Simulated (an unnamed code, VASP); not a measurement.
Fe in VASP and in the unnamed code

File POSCAR:

```
Fe
1.0
    4.0937767958      0.0000000000      0.0000000000
   -2.0468883979      3.5453147025      0.0000000000
    0.0000000000      0.0000000000      2.3327932845
Fe
3
Direct
    0.0000000000      0.0000000000      0.0000000000
    0.3333333333      0.6666666667      0.5000000000
    0.6666666667      0.3333333333      0.5000000000
```

Contents of INCAR.step1:

```
SYSTEM = Fe
  PREC = Accurate
  ENCUT = 520
  ISMEAR = -1
  SIGMA = 0.05
  LREAL = .False.
  LASPH = .True.
  NELM = 150
  ISPIN = 2
  MAGMOM = 2.942 2.895 2.895
  LMAXMIX = 4
  NBANDS = 23
  GGA = PE
  ALGO = Normal
  EDIFF = 1E-4
  LWAVE = .True.
  LCHARG = .False.
```

INCAR.step2

```
SYSTEM = Fe
  PREC = Accurate
  ENCUT = 520
  EDIFF = 1E-7
  ISMEAR = -1
  SIGMA = 0.05
  LREAL = .False.
  LASPH = .True.
  NELM = 150
  ALGO = Normal
  ISIF = 2
  LWAVE = .False.
  LCHARG = .True.
  ISPIN = 2
  MAGMOM = 2.942 2.895 2.895
  LORBIT = 11
  LMAXMIX = 4
  METAGGA = R2SCAN
  LMIXTAU = .True.
  LELF = .True.
  LVHAR = .True.
  NBANDS = 23
  ISTART = 1
```

KPOINTS

```
Automatic mesh
0
Gamma
  10 10 15
  0 0 0
```

Input for the unnamed code:

```yaml
crystal:
  lattice:
    - [4.0937767958, 0.0, 0.0]
    - [-2.0468883979, 3.5453147025, 0.0]
    - [0.0, 0.0, 2.3327932845]
  atoms:
    - { symbol: Fe, position: [0.0, 0.0, 0.0], spin: 2.942 }
    - { symbol: Fe, position: [0.3333333333, 0.6666666667, 0.5], spin: 2.895 }
    - { symbol: Fe, position: [0.6666666667, 0.3333333333, 0.5], spin: 2.895 }
hamiltonian:
  xc: r2scan
  pseudopotentials:
    kind: paw
    paw:
      Fe: "pseudopotentials/Fe.paw"
basis:
  ecutwfc: 500
  fft_grid_basis: typed
kpoints:
  mp_grid: { grid: [10, 10, 15], shift: [0, 0, 0] }
magnetization:
  spin_polarized: true
scf:
  occupations: { method: fermi_dirac, width: 0.05 }
  lower_state_search: "off"
output:
  stress: true
```

Alike in both runs: task single point; functional r2SCAN; k mesh 10 × 10 × 15; occupations fermi-dirac, width 0.05 eV; collinear spin.

|  | VASP | unnamed code |
| --- | --- | --- |
| version | VASP 6.6.1 | unnamed code |
| potentials or method | VASP PAW PBE potentials, release 64 (Fe) | plane waves (500 eV) with PAW, scalar-relativistic |
| plane-wave cutoff (eV) | 520 | 500 |
| valence electrons in the cell | 24 | 48 |

```csv
,VASP,unnamed code,unnamed code less VASP
pressure (GPa),16.1,16.5,+0.38
"traceless stress, the component that is largest in VASP (GPa)",1.23,1.38,+0.147
net moment per atom (μB),2.73,2.73,+0.005
size of the moment on the site where the two differ most (μB),2.75,2.82,+0.063
```

VASP's potentials were made for PBE, not for r2SCAN. Site moments also hang on the region over which each program counts them. With one functional, cell and mesh, what is left measures potentials, basis and numerics. VASP's potentials hold 24 valence electrons a cell and the unnamed code's 48, so a difference there can come from the potentials and not from the codes. The unnamed code's warnings: stability check not made.

Run times:

|  | VASP | unnamed code |
| --- | --- | --- |
| wall time | not given | 64 s |
| run on | 1 core | 1 thread |
| processor | virtual AMD Turin | Intel Xeon Platinum 8259CL (Skylake/Cascade Lake) |
| launch command | `mpirun -np 1 vasp_std > vasp.out` | `dft run input.yaml --threads 1 --pin off --max-ram 3584MiB --backend cpu --events-out ev --progress --plain --runs-dir out` |

Each run was timed once on a host shared with other jobs, which can slow it. A run may also have computed things that aren't shown. The unnamed code was a development build. These times show the scale of the cost.
